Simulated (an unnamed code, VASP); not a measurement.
## Two plane-wave programs on V

```
CELL_PARAMETERS angstrom
-1.49069 1.49069 1.49069
1.49069 -1.49069 1.49069
1.49069 1.49069 -1.49069
ATOMIC_POSITIONS crystal
V 0.00000 0.00000 0.00000
```

Alike in both runs: functional r2SCAN; k mesh 15 × 15 × 15; occupations fermi-dirac, width 0.05 eV; collinear spin.

The unnamed code relaxed the structure, and its values are those at the end. VASP's run is a single point on that final structure, the one shown.

```csv
,VASP,unnamed code
version,VASP 6.6.1,unnamed code
potentials or method,"VASP PAW PBE potentials, release 64 (V_sv)","plane waves (500 eV) with PAW, scalar-relativistic"
plane-wave cutoff (eV),550,500
valence electrons in the cell,13,13
```

```tsv
	VASP	unnamed code	unnamed code less VASP
pressure (GPa)	0.7	0.0	-0.72
net moment per atom (μB)	0.00	0.00	0.000
```

VASP's potentials were made for PBE, not for r2SCAN. The unnamed code's warnings: seeded moment not kept.
